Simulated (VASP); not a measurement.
# Co3Sn2Se2 (R-3m) in VASP: single point with LDA+U

Aim: the single point of Co3Sn2Se2 with LDA+U.

All numbers are computed with VASP 6.6.1; they aren't measurements. Logs are shortened: lines on timing, memory, paths and dates and some standing lists are left out, and cuts for length are marked.

### Step 1. The cell of the first run

It takes space group R-3m (No. 166, trigonal). The conventional cell has a = 5.508 Å, b = 5.508 Å, c = 13.495 Å, α = 90.00°, β = 90.00°, γ = 120.00°. Within 3.0 Å of Co (site symmetry 2/m) lie 2 Se at 2.23 Å and 4 Co at 2.75 Å and 4 Sn at 2.75 Å. Within 3.0 Å of Se (site symmetry 3m) lie 3 Co at 2.23 Å and 1 Sn at 2.93 Å. Sn (site symmetry -3m) has 6 Co at 2.75 Å and 8 Se at 2.93 to 3.55 Å within 3.6 Å. Within 3.6 Å of Sn (site symmetry -3m) lie 6 Co at 2.75 Å and 6 Se at 3.25 Å.

### Step 2. Single point, LDA+U

File INCAR:

```
PREC     = Accurate       # precision mode
ENCUT    = 520            # plane-wave cutoff, eV
EDIFF    = 1E-6           # SCF threshold, eV
ISMEAR   = -1             # smearing method
SIGMA    = 0.1            # smearing width, eV
LREAL    = F              # projectors in reciprocal space
LASPH    = T              # aspherical terms in the spheres
NELM     = 150            # most SCF steps
ALGO     = Normal         # electronic algorithm
ISIF     = 2              # what is computed and relaxed
LWAVE    = F              # write WAVECAR
LCHARG   = T              # write CHGCAR
LMAXMIX  = 4              # l up to which the mixer works
LDAU     = T              # DFT+U
LDAUTYPE = 2            
LDAUL    = 2 -1 -1        # shell
LDAUU    = 3 0 0          # U, eV
LDAUJ    = 0 0 0        
LDAUPRINT= 1            
GGA      = CA             # functional
LELF     = T              # ELF
LVHAR    = T            
NBANDS   = 42             # bands
```

File KPOINTS:

```
Automatic mesh
0
Gamma
  4 4 4
```

File POSCAR:

```
Co3Sn2Se2
1.0
    2.7537980000      4.7697130000      0.0000000000
   -2.7537980000      4.7697130000      0.0000000000
    0.0000000000     -3.1798050000      4.4984760000
Co Se Sn
3 2 2
Direct
    0.0000000000      0.0000000000      0.5000000000
    0.5000000000      0.0000000000      0.5000000000
    0.0000000000      0.5000000000      0.5000000000
    0.2830000000      0.2830000000      0.8490000000
    0.7170000000      0.7170000000      0.1510000000
    0.5000000000      0.5000000000      0.5000000000
    0.0000000000      0.0000000000      0.0000000000
```

Potentials or basis: VASP PAW LDA potentials, release 64 (Co, Se, Sn_d).

Command:

```
> cat potpaw_LDA.64/Co/POTCAR potpaw_LDA.64/Se/POTCAR potpaw_LDA.64/Sn_d/POTCAR > POTCAR
> mpirun -np 1 vasp_std > vasp.out
```

OUTCAR:

```text
PREC = Accurate
   ENCUT = 520
   EDIFF = 1E-6
   ISMEAR = -1
   LREAL = F
   LASPH = T
   NELM = 150
   ISIF = 2
   GGA = CA

 ion  position               nearest neighbor table
   1  0.000  0.000  0.500-   4 2.23   5 2.23   2 2.75   3 2.75   3 2.75   2 2.75   6 2.75   6 2.75
                             7 2.75   7 2.75
   2  0.500  0.000  0.500-   4 2.23   5 2.23   1 2.75   6 2.75   6 2.75   1 2.75   3 2.75   3 2.75
                             7 2.75   7 2.75
   3  0.000  0.500  0.500-   4 2.23   5 2.23   1 2.75   6 2.75   1 2.75   6 2.75   2 2.75   2 2.75
                             7 2.75   7 2.75
   4  0.283  0.283  0.849-   2 2.23   3 2.23   1 2.23   6 2.93   7 3.25   7 3.25   7 3.25
   5  0.717  0.717  0.151-   2 2.23   3 2.23   1 2.23   6 2.93   7 3.25   7 3.25   7 3.25
   6  0.500  0.500  0.500-   2 2.75   3 2.75   2 2.75   3 2.75   1 2.75   1 2.75   5 2.93   4 2.93

   7  0.000  0.000  0.000-   1 2.75   1 2.75   3 2.75   2 2.75   3 2.75   2 2.75   5 3.25   4 3.25
                             4 3.25   5 3.25   4 3.25   5 3.25

  LATTYP: Found a trigonal (rhomboedric) cell.
 ALAT       =     5.5088562512
 COS(alpha) =     0.5002287420

  Lattice vectors:

 A1 = (   2.7537980000,   1.5899080000,   4.4984760000)
 A2 = (  -2.7537980000,   1.5899080000,   4.4984760000)
 A3 = (   0.0000000000,  -3.1798050000,   4.4984760000)

Analysis of symmetry for initial positions (statically):
=====================================================================
 Subroutine PRICEL returns:
 Original cell was already a primitive cell.

 Routine SETGRP: Setting up the symmetry group for a
 trigonal (rhombohedral) supercell.

 Subroutine GETGRP returns: Found 12 space group operations
 (whereof 12 operations were pure point group operations)
 out of a pool of 12 trial point group operations.

The static configuration has the point symmetry D_3d.

Analysis of symmetry for dynamics (positions and initial velocities):
=====================================================================
 Subroutine PRICEL returns:
 Original cell was already a primitive cell.
[... 145 lines left out ...]
 NGX is ok and might be reduce to    42
   NGX = 21   NGY = 21   NGZ = 21

atom =   1  type =  1  l = 2

 onsite density matrix

spin component  1
[... 83 lines left out ...]
  o =  0.6082  v =  0.2557  0.3487 -0.6531 -0.6039 -0.1476  0.0000  0.0000  0.0000  0.0000  0.0000      0.0000  0.0000  0.0000  0.0000  0.0000  0.0000  0.0000  0.0000  0.0000  0.0000
  o =  0.6082  v =  0.0000  0.0000  0.0000  0.0000  0.0000  0.2557  0.3487 -0.6531 -0.6039 -0.1476      0.0000  0.0000  0.0000  0.0000  0.0000  0.0000  0.0000  0.0000  0.0000  0.0000
  o =  0.7037  v =  0.4935 -0.1392  0.0000 -0.0804  0.8548  0.0000  0.0000  0.0000  0.0000  0.0000      0.0000  0.0000  0.0000  0.0000  0.0000  0.0000  0.0000  0.0000  0.0000  0.0000
  o =  0.7037  v =  0.0000  0.0000  0.0000  0.0000  0.0000  0.4935 -0.1392  0.0000 -0.0804  0.8548      0.0000  0.0000  0.0000  0.0000  0.0000  0.0000  0.0000  0.0000  0.0000  0.0000
  o =  0.7839  v =  0.0000  0.0000  0.0000  0.0000  0.0000 -0.1665  0.3565  0.6743 -0.6174  0.0961      0.0000  0.0000  0.0000  0.0000  0.0000  0.0000  0.0000  0.0000  0.0000  0.0000
  o =  0.7839  v = -0.1665  0.3565  0.6743 -0.6174  0.0961  0.0000  0.0000  0.0000  0.0000  0.0000      0.0000  0.0000  0.0000  0.0000  0.0000  0.0000  0.0000  0.0000  0.0000  0.0000
  o =  0.8438  v =  0.8105 -0.0368  0.3445  0.0637 -0.4680  0.0000  0.0000  0.0000  0.0000  0.0000      0.0000  0.0000  0.0000  0.0000  0.0000  0.0000  0.0000  0.0000  0.0000  0.0000
  o =  0.8438  v =  0.0000  0.0000  0.0000  0.0000  0.0000  0.8105 -0.0368  0.3445  0.0637 -0.4680      0.0000  0.0000  0.0000  0.0000  0.0000  0.0000  0.0000  0.0000  0.0000  0.0000
  o =  0.8875  v =  0.0000  0.0000  0.0000  0.0000  0.0000 -0.0804 -0.8548 -0.0000 -0.4935 -0.1392      0.0000  0.0000  0.0000  0.0000  0.0000  0.0000  0.0000  0.0000  0.0000  0.0000
  o =  0.8875  v = -0.0804 -0.8548 -0.0000 -0.4935 -0.1392  0.0000  0.0000  0.0000  0.0000  0.0000      0.0000  0.0000  0.0000  0.0000  0.0000  0.0000  0.0000  0.0000  0.0000  0.0000

 number of electron      67.0000009 magnetization

 Free energy of the ion-electron system (eV)
  ---------------------------------------------------
  ext. energy  EPLUGINS =         0.00000000
  ---------------------------------------------------
  free energy    TOTEN  =       -35.78323339 eV

  energy without entropy =      -35.62003242  energy(sigma->0) =      -35.70163291

 E-fermi :   8.5281     XC(G=0): -11.7680

 val. band max:        8.4920870268   @ k =   0.0000   0.0000   0.0000
 cond. band min:       8.5466509263   @ k =   0.2500  -0.0000  -0.0000
 fundamental gap:      0.0545638996
 Fermi energy:         8.5280900384

 k-point     1 :       0.0000    0.0000    0.0000
  band No.  band energies     occupation
      1     -13.0421      2.00000
      2     -13.0421      2.00000
      3     -12.9906      2.00000
      4     -12.9431      2.00000
      5     -12.9431      2.00000
      6     -12.8968      2.00000
[... 574 lines left out ...]
     41      12.5467      0.00000
     42      14.5449      0.00000

------------------------ aborting loop because EDIFF is reached ----------------------------------------

  FORCE on cell =-STRESS in cart. coord.  units (eV):
  Direction    XX          YY          ZZ          XY          YZ          ZX
  --------------------------------------------------------------------------------------
  -------------------------------------------------------------------------------------
  Total       -7.3142223     -7.3142068     -4.5447880      0.0000000     -0.0000037     -0.0000000
  in kB      -99.1651350    -99.1649250    -61.6175582      0.0000000     -0.0000502     -0.0000000
  external PRESSURE =     -86.6492061 kB  Pullay stress =       0.0000000 kB

 VOLUME and BASIS-vectors are now :
 -----------------------------------------------------------------------------
  energy-cutoff  :      520.00
  volume of cell :      118.17
      direct lattice vectors                 reciprocal lattice vectors
     2.753798000  4.769713000  0.000000000     0.181567421  0.104828110  0.074099084
    -2.753798000  4.769713000  0.000000000    -0.181567421  0.104828110  0.074099084
     0.000000000 -3.179805000  4.498476000     0.000000000  0.000000000  0.222297507

 POSITION                                       TOTAL-FORCE (eV/Angst)
 -----------------------------------------------------------------------------------
      0.00000     -1.58990      2.24924        -0.000000      0.000000      0.000000
      1.37690      0.79495      2.24924        -0.000000      0.000000      0.000000
     -1.37690      0.79495      2.24924        -0.000000      0.000000      0.000000
      0.00000      0.00000      3.81921         0.000000      0.000000      0.127871
      0.00000      6.35962      0.67927         0.000000     -0.000000     -0.127871
      0.00000      3.17981      2.24924         0.000000      0.000000      0.000000
      0.00000      0.00000      0.00000         0.000000      0.000000      0.000000
 -----------------------------------------------------------------------------------
    total drift:                                0.000000      0.000000     -0.000000

  FREE ENERGIE OF THE ION-ELECTRON SYSTEM (eV)
  ---------------------------------------------------
  free  energy   TOTEN  =       -35.7832333948 eV

  energy  without entropy=      -35.6200324183  energy(sigma->0) =      -35.70163291
```

stdout:

```text
POSCAR found type information on POSCAR CoSeSn
 POSCAR found :  3 types and       7 ions
 scaLAPACK will be used
 LDA part: xc-table for (Slater(with rela. corr.)+CA(PZ))
 , standard interpolation
 POSCAR, INCAR and KPOINTS ok, starting setup
 FFT: planning ... GRIDC
 FFT: planning ... GRID_SOFT
 FFT: planning ... GRID
 WAVECAR not read
 entering main loop
```

Wall time 2.6 min (1 thread of Intel Xeon 8259CL, shared host); peak memory 0.25 GiB.

What came out:

```
Free energy            : -35.7832 eV
Pressure               : -8.7 GPa
Largest force          : 0.128 eV/Å
Band gap on the k mesh : zero (an odd number of electrons rules out a gap without spin polarisation)
```

Forces in eV/Å, atoms in the order of the input:
```
Co   0.000  0.000  0.000
Co   0.000  0.000  0.000
Co   0.000  0.000  0.000
Se   0.000  0.000  0.128
Se   0.000  0.000 -0.128
Sn   0.000  0.000  0.000
Sn   0.000  0.000  0.000
```

Levels at points of the mesh, in eV from the Fermi level:
```tsv
k point	band 31	band 32	band 33	band 34	band 35	band 36
(0.00, 0.00, 0.00)	-1.35	-1.00	-1.00	-0.04	-0.04	0.16
(0.50, 0.00, 0.00)	-1.04	-1.00	-0.28	0.15	0.33	0.35
(0.50, 0.50, 0.00)	-0.89	-0.88	-0.87	-0.12	0.62	1.01
(0.00, 0.00, 0.50)	-1.05	-0.11	-0.11	-0.04	0.39	0.39
```

Eigenvalues of the final occupation matrices:
```tsv
site	spin	trace	eigenvalues
site 1 d	1	3.83	0.61 0.70 0.78 0.84 0.89
site 1 d	2	3.83	0.61 0.70 0.78 0.84 0.89
site 2 d	1	3.83	0.61 0.70 0.78 0.84 0.89
site 2 d	2	3.83	0.61 0.70 0.78 0.84 0.89
site 3 d	1	3.83	0.61 0.70 0.78 0.84 0.89
site 3 d	2	3.83	0.61 0.70 0.78 0.84 0.89
```

Caveat: the cell stands under tension; spin-orbit coupling is left out, which moves the levels of the heavy elements; the run has no spin polarisation; U without spin polarisation on a metal has little footing.

The gap in the log of VASP goes by the Fermi energy; the results here count the filled bands.